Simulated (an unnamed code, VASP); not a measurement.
## Two plane-wave programs on Ta5F2

```xyz
7
Lattice="3.2756 0.0000 0.0000 0.0000 3.2756 0.0000 0.0000 0.0000 10.1230" Properties=species:S:1:pos:R:3 pbc="T T T"
Ta    1.6378    1.6378    1.6791
Ta    1.6378    1.6378    8.4439
Ta    0.0000    0.0000    0.0000
Ta    0.0000    0.0000    3.3706
Ta    0.0000    0.0000    6.7524
F     0.0000    1.6378    5.0615
F     1.6378    0.0000    5.0615
```

Alike in both runs: task relaxation of cell and atoms; functional PBE; k mesh 10 × 10 × 4; occupations gaussian, width 0.1 eV; no spin polarisation.

|  | VASP | unnamed code |
| --- | --- | --- |
| version | VASP 6.6.1 | unnamed code |
| potentials or method | VASP PAW PBE potentials, release 64 (Ta_pv, F) | scalar-relativistic, plane waves, PAW |
| plane-wave cutoff (eV) | 600 | 420 |
| valence electrons in the cell | 69 | 79 |

|  | VASP | unnamed code | unnamed code less VASP |
| --- | --- | --- | --- |
| gap on the k mesh at the Fermi level, each at its own relaxed structure (eV) | none | none | - |
| relaxed volume (Å³/atom) | 15.48 | 15.48 | +0.001 |
| relaxed length of the cell vector where the two differ most in proportion (Å) | 10.068 | 10.075 | +0.0071 |

A gap of «none» marks a metal or a gap that the smearing closes. VASP's potentials hold 69 valence electrons a cell and the unnamed code's 79, so a difference there can come from the potentials and not from the codes.

Neither program's run includes spin-orbit coupling.

Time and hardware:

|  | VASP | unnamed code |
| --- | --- | --- |
| wall time | not given | 100 s |
| run on | 1 core | 1 thread |
| processor | Intel Xeon Platinum 8259CL (Skylake/Cascade Lake) | Arm Neoverse V2 |
| launch command | `mpirun -np 1 vasp_std > vasp.out` | `dft run input.yaml --threads 1 --pin off --max-ram 2560MiB --backend cpu --events-out ev --progress --plain --runs-dir out` |

Each run was timed once on a host shared with other jobs, which can slow it. The unnamed code's time covers its whole relaxation, of 6 steps. The unnamed code was a development build. These times show the scale of the cost.
